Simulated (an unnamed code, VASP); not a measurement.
SiC: VASP beside the unnamed code

```
Si C
1.0
     3.55818    0.00000    0.00000
    -1.77909    2.67954    0.00000
     0.00000    0.00000   10.60220
Si C
4 4
Direct
  0.66667 0.33333 0.93784
  0.33333 0.66667 0.43784
  0.00000 0.00000 0.68790
  0.00000 0.00000 0.18790
  0.66667 0.33333 0.74981
  0.33333 0.66667 0.24981
  0.00000 0.00000 0.50045
  0.00000 0.00000 0.00045
```

Change from the starting cell: normal strain along x +0.1500, normal strain along z +0.0467.

Alike in both runs: task single point; functional PBE; k mesh 12 × 12 × 4; occupations gaussian, width 0.05 eV; no spin polarisation.

```csv
,VASP,unnamed code
version,VASP 6.6.1,unnamed code
potentials or method,"VASP PAW PBE potentials, release 64 (Si, C)","scalar-relativistic, plane waves, PAW"
plane-wave cutoff (eV),600,520
valence electrons in the cell,32,32
```

VASP gave:

- gap on the k mesh at the Fermi level (eV): 0.80
- least direct gap on the mesh (eV): 2.49
- pressure (GPa): -25.2
- traceless stress, the component that is largest in VASP (GPa): -20.52
- rms of the force components (eV/Å): 0.207

Which values does the unnamed code return?

gap on the k mesh at the Fermi level (eV): 0.81; least direct gap on the mesh (eV): 2.49; pressure (GPa): -25.1; traceless stress, the component that is largest in VASP (GPa): -20.43; rms of the force components (eV/Å): 0.205.

Atom by atom the forces differ by 0.002 eV/Å (rms over components).

How long it took:

- unnamed code: 14 s of wall time on 2 threads of an Intel Xeon Platinum 8488C (Sapphire Rapids), started by `dft run input.yaml --threads 2 --pin off --max-ram 4096MiB --backend cpu --events-out ev --progress --plain --runs-dir out`.

Each run was timed once on a host shared with other jobs, which can slow it. A time includes anything else that the run computed. The unnamed code was a development build. These times show the scale of the cost.
